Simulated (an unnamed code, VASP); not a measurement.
One calculation of LaO2F2, two programs

The input INCAR:

```
PREC = Accurate ; ENCUT = 600
EDIFF = 1E-6 ; ISMEAR = 0
SIGMA = 0.1 ; LREAL = F
LASPH = T ; NELM = 60
ALGO = Normal ; ISIF = 3
LWAVE = F ; LCHARG = F
GGA = PE ; IBRION = 2
NSW = 90 ; EDIFFG = -0.04
```

File KPOINTS:

```
regular mesh
0
Gamma
  4 4 6
```

POSCAR

```
LaO2F2
1.0
    6.6283617200      0.0000000000      0.0000000000
    0.0000000000      6.6283617200      0.0000000000
    0.0000000000      0.0000000000      3.6269529600
La O F
2 4 4
Direct
    0.0000000000      0.0000000000      0.0000000000
    0.5000000000      0.5000000000      0.0000000000
    0.3747800000      0.8747800000      0.0000000000
    0.1252200000      0.3747800000      0.0000000000
    0.6252200000      0.1252200000      0.0000000000
    0.8747800000      0.6252200000      0.0000000000
    0.1731400000      0.6731400000      0.5000000000
    0.3268600000      0.1731400000      0.5000000000
    0.8268600000      0.3268600000      0.5000000000
    0.6731400000      0.8268600000      0.5000000000
```

Input for the unnamed code:

```yaml
crystal:
  lattice:
    - [6.62836172, 0.0, 0.0]
    - [0.0, 6.62836172, 0.0]
    - [0.0, 0.0, 3.62695296]
  atoms:
    - { symbol: La, position: [0.0, 0.0, 0.0] }
    - { symbol: La, position: [0.5, 0.5, 0.0] }
    - { symbol: O, position: [0.37478, 0.87478, 0.0] }
    - { symbol: O, position: [0.12522, 0.37478, 0.0] }
    - { symbol: O, position: [0.62522, 0.12522, 0.0] }
    - { symbol: O, position: [0.87478, 0.62522, 0.0] }
    - { symbol: F, position: [0.17314, 0.67314, 0.5] }
    - { symbol: F, position: [0.32686, 0.17314, 0.5] }
    - { symbol: F, position: [0.82686, 0.32686, 0.5] }
    - { symbol: F, position: [0.67314, 0.82686, 0.5] }
basis:
  ecutwfc: 420
kpoints:
  mp_grid: { grid: [4, 4, 6] }
hamiltonian:
  xc: pbe
scf:
  occupations: { method: gaussian, width: 0.1 }
  lower_state_search: "off"
output:
  forces: true
  stress: true
  eigenvalues: true
relax:
  adjacent_minimum: "off"
  f_tol: 0.04
  max_steps: 70
  cell: { stress_tol: 0.4 }
```

Change from the starting cell: species swapped into the MgSc2Ga2 type (P4/mbm, No. 127).

Alike in both runs: task relaxation of cell and atoms; functional PBE; k mesh 4 × 4 × 6; occupations gaussian, width 0.1 eV; no spin polarisation.

```csv
,VASP,unnamed code
version,VASP 6.6.1,unnamed code
potentials or method,"VASP PAW PBE potentials, release 64 (La, O, F)","scalar-relativistic, plane waves, PAW"
plane-wave cutoff (eV),600,420
valence electrons in the cell,74,74
```

The unnamed code gave:

```
gap on the k mesh at the Fermi level, each at its own relaxed structure (eV)  : none
relaxed volume (Å³/atom)                                                      : 12.87
relaxed length of the cell vector where the two differ most in proportion (Å) : 3.773
```

**Question.** Which values does VASP return?

**Answer.** gap on the k mesh at the Fermi level, each at its own relaxed structure (eV): none; relaxed volume (Å³/atom): 12.80; relaxed length of the cell vector where the two differ most in proportion (Å): 3.764.

A gap of «none» marks a metal or a gap that the smearing closes.

Spin-orbit coupling is off throughout. Noted on VASP's run: the volume moved by over 15 %.

Time and hardware:

- unnamed code: 179 s of wall time on 1 thread of an AMD EPYC 7R43 (Zen 3), started by `dft run input.yaml --threads 1 --pin off --max-ram 2560MiB --backend cpu --events-out ev --progress --plain --runs-dir out`.

Each run was timed once on a shared host, so it is rough. The unnamed code's time covers its whole relaxation, of 13 steps. The unnamed code was a development build. These times show the scale of the cost.
